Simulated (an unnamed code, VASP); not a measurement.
La3YO2: VASP beside the unnamed code

INCAR

```
SYSTEM = La3YO2
PREC = Accurate
ENCUT = 520
EDIFF = 1E-7
ISMEAR = 0
SIGMA = 0.2
LREAL = .FALSE.
LASPH = .TRUE.
NELM = 100
ALGO = Normal
ISIF = 2
LWAVE = .FALSE.
LCHARG = .FALSE.
GGA = PE
NBANDS = 68
```

Contents of KPOINTS:

```
regular mesh
0
G
  4 4 2
  0 0 0
```

File POSCAR:

```
La3YO2
1.0
   -3.9105731033      2.2577704339      3.1050151999
    0.0000000000     -4.5155408678      3.1050151999
    7.8211462066      4.5155408678      6.2100303998
La Y O
6 2 4
Direct
    1.0000000000      0.5000000000      1.0000000000
    0.0000000000      0.5000000000      0.5000000000
    0.0000000000      1.0000000000      0.2500000000
    0.0000000000      0.0000000000      0.7500000000
    0.5000000000      0.0000000000      0.0000000000
    0.5000000000      0.0000000000      0.5000000000
    0.5000000000      0.5000000000      0.2500000000
    0.5000000000      0.5000000000      0.7500000000
    0.7395974289      0.7395974289      0.3697987144
    0.7395974289      0.7395974289      0.8697987144
    0.2604025711      0.2604025711      0.1302012856
    0.2604025711      0.2604025711      0.6302012856
```

Input for the unnamed code:

```yaml
crystal:
  lattice:
    - [-3.9105731033, 2.2577704339, 3.1050151999]
    - [0.0, -4.5155408678, 3.1050151999]
    - [7.8211462066, 4.5155408678, 6.2100303998]
  atoms:
    - { symbol: La, position: [1.0, 0.5, 1.0] }
    - { symbol: La, position: [0.0, 0.5, 0.5] }
    - { symbol: La, position: [0.0, 1.0, 0.25] }
    - { symbol: La, position: [0.0, 0.0, 0.75] }
    - { symbol: La, position: [0.5, 0.0, 0.0] }
    - { symbol: La, position: [0.5, 0.0, 0.5] }
    - { symbol: "Y", position: [0.5, 0.5, 0.25] }
    - { symbol: "Y", position: [0.5, 0.5, 0.75] }
    - { symbol: O, position: [0.7395974289, 0.7395974289, 0.3697987144] }
    - { symbol: O, position: [0.7395974289, 0.7395974289, 0.8697987144] }
    - { symbol: O, position: [0.2604025711, 0.2604025711, 0.1302012856] }
    - { symbol: O, position: [0.2604025711, 0.2604025711, 0.6302012856] }
basis:
  ecutwfc: 420
kpoints:
  mp_grid: { grid: [4, 4, 2] }
hamiltonian:
  xc: pbe
scf:
  occupations: { method: gaussian, width: 0.2 }
  lower_state_search: "off"
output:
  forces: true
  stress: true
  eigenvalues: true
```

Alike in both runs: task single point; functional PBE; k mesh 4 × 4 × 2; occupations gaussian, width 0.2 eV; no spin polarisation.

|  | VASP | unnamed code |
| --- | --- | --- |
| version | VASP 6.6.1 | unnamed code |
| potentials or method | VASP PAW PBE potentials, release 64 (La, Y_sv, O) | scalar-relativistic, plane waves, PAW |
| plane-wave cutoff (eV) | 520 | 420 |
| valence electrons in the cell | 112 | 112 |

```csv
,VASP,unnamed code,unnamed code less VASP
gap on the k mesh at the Fermi level (eV),none,none,-
pressure (GPa),0.0,0.0,+0.07
"traceless stress, the component that is largest in VASP (GPa)",-0.04,-0.08,-0.042
rms of the force components (eV/Å),0.013,0.009,-0.0036
```

Atom by atom the forces differ by 0.004 eV/Å (rms over components). A gap of «none» marks a metal or a gap that the smearing closes.

Neither program's run includes spin-orbit coupling.

Cost of the runs:

|  | VASP | unnamed code |
| --- | --- | --- |
| wall time | not given | 17 s |
| run on | 1 core | 1 thread |
| processor | Intel Xeon Platinum 8488C (Sapphire Rapids) | Intel Xeon Platinum 8488C (Sapphire Rapids) |
| launch command | `mpirun -np 1 vasp_std > vasp.out` | `dft run input.yaml --threads 1 --pin off --max-ram 2560MiB --backend cpu --events-out ev --progress --plain --runs-dir out` |

Each run was timed once on a host shared with other jobs, which can slow it. A run may also have computed things that aren't shown. The unnamed code was a development build.
